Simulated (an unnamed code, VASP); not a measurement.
# One calculation of MnSi, two programs

POSCAR

```
MnSi
1.0
    2.9874314600      0.0000000000      0.0000000000
    0.0000000000      2.9874314600      0.0000000000
    0.0000000000      0.0000000000      2.9874314600
Mn Si
1 1
Direct
    0.5000000000      0.5000000000      0.5000000000
    0.0000000000      0.0000000000      0.0000000000
```

File INCAR.step1:

```
ALGO = Normal ; EDIFF = 1E-5
ENCUT = 600 ; GGA = PE
ISMEAR = -1 ; ISPIN = 2
KPAR = 4 ; LASPH = True
LCHARG = False ; LMAXMIX = 4
LORBIT = 11 ; LREAL = False
LWAVE = True ; MAGMOM = 4 0
NBANDS = 20 ; NELM = 150
PREC = Accurate ; SIGMA = 0.05
```

Contents of INCAR.step2:

```
AEXX = 1.0 ; AGGAC = 0.0
ALDAC = 0.0 ; ALGO = Normal
EDIFF = 1E-6 ; EDIFFG = -0.01
ENCUT = 600 ; GGA = PE
IBRION = 2 ; ISIF = 3
ISMEAR = -1 ; ISPIN = 2
ISTART = 1 ; KPAR = 4
LASPH = True ; LCHARG = False
LHFCALC = True ; LMAXMIX = 4
LORBIT = 11 ; LREAL = False
LWAVE = False ; MAGMOM = 4 0
NELM = 150 ; NSW = 60
PREC = Accurate ; PRECFOCK = Normal
SIGMA = 0.05
```

Contents of KPOINTS:

```
k-points
0
Gamma
  5 5 5
```

File input:

```
crystal:
  lattice:
    - [2.98743146, 0.0, 0.0]
    - [0.0, 2.98743146, 0.0]
    - [0.0, 0.0, 2.98743146]
  atoms:
    - { symbol: Mn, position: [0.5, 0.5, 0.5], spin: 4.0 }
    - { symbol: Si, position: [0.0, 0.0, 0.0] }
hamiltonian:
  xc: hf
  pseudopotentials: { kind: paw }
magnetization:
  spin_polarized: true
kpoints:
  mp_grid: { grid: [5, 5, 5] }
scf:
  occupations: { method: fermi_dirac, width: 0.05 }
output:
  forces: true
  stress: true
  eigenvalues: true
relax:
  f_tol: 0.01
  max_steps: 40
  cell: { stress_tol: 0.05 }
```

Alike in both runs: task relaxation of cell and atoms; functional HF; k mesh 5 × 5 × 5; occupations fermi-dirac, width 0.05 eV; collinear spin.

|  | VASP | unnamed code |
| --- | --- | --- |
| version | VASP 6.6.1 | unnamed code |
| potentials or method | VASP PAW PBE potentials, release 64 (Mn_pv, Si) | unnamed-code PAW |
| plane-wave cutoff (eV) | 600 | 420 |
| valence electrons in the cell | 17 | 19 |

The unnamed code gave:

| Quantity | Value |
| --- | --- |
| gap on the k mesh at the Fermi level, each at its own relaxed structure (eV) | none |
| net moment per atom (μB) | 2.10 |
| size of the moment on the site where the two differ most (μB) | 4.82 |
| relaxed volume (Å³/atom) | 20.84 |
| relaxed length of the cell vector where the two differ most in proportion (Å) | 3.467 |

Problem. What did VASP give for the same quantities?

Solution. gap on the k mesh at the Fermi level, each at its own relaxed structure (eV): none; net moment per atom (μB): 1.84; size of the moment on the site where the two differ most (μB): 4.60; relaxed volume (Å³/atom): 20.27; relaxed length of the cell vector where the two differ most in proportion (Å): 3.435.

The net moments are unlike, so the other rows may belong to different states. VASP's potentials were made for PBE, not for HF. Site moments also hang on the region over which each program counts them. A gap of «none» marks a metal or a gap that the smearing closes. VASP's potentials hold 17 valence electrons a cell and the unnamed code's 19, so a difference there can come from the potentials and not from the codes.

The k mesh is coarse, so the values compare programs but aren't converged. Noted on VASP's run: the volume moved by over 15 %. Noted on the unnamed code's run: the magnetic or orbital state may not be the lowest; the volume moved by over 15 %; the plane-wave basis is chosen anew once the cell has moved, so the energies of steps on either side of that aren't comparable.

Run times:

- unnamed code: 257 s of wall time on 1 NVIDIA H100 GPU, with 2 threads of an AMD EPYC 7R13 (Zen 3).

Each run was timed once on a shared host, so it is rough. The unnamed code's time covers its whole relaxation, of 10 steps. The unnamed code was a development build.
